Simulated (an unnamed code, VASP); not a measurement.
## HgTe: VASP beside the unnamed code

```
CELL_PARAMETERS angstrom
0.00000 3.45197 3.45197
3.45197 0.00000 3.45197
3.45197 3.45197 0.00000
ATOMIC_POSITIONS crystal
Hg 0.00000 0.00000 0.00000
Te 0.25000 0.25000 0.25000
```

Change from the starting cell: hydrostatic strain +5.0%.

Alike in both runs: task single point; functional HSE06; k mesh 4 × 4 × 4; occupations fermi-dirac, width 0.02 eV; no spin polarisation.

```csv
,VASP,unnamed code
version,VASP 6.6.1,unnamed code
potentials or method,"VASP PAW PBE potentials, release 64 (Hg, Te)","plane waves, PAW"
plane-wave cutoff (eV),520,420
valence electrons in the cell,18,36
```

```tsv
	VASP	unnamed code	unnamed code less VASP
pressure (GPa)	-4.0	-3.9	+0.06
```

VASP's potentials hold 18 valence electrons a cell and the unnamed code's 36, so a difference there can come from the potentials and not from the codes. The unnamed code's warnings: filled band counts differ across k points, stress exchange threshold loose, stress scf threshold loose.

The k mesh is coarse, so the values compare programs but aren't converged. Neither program's run includes spin-orbit coupling.
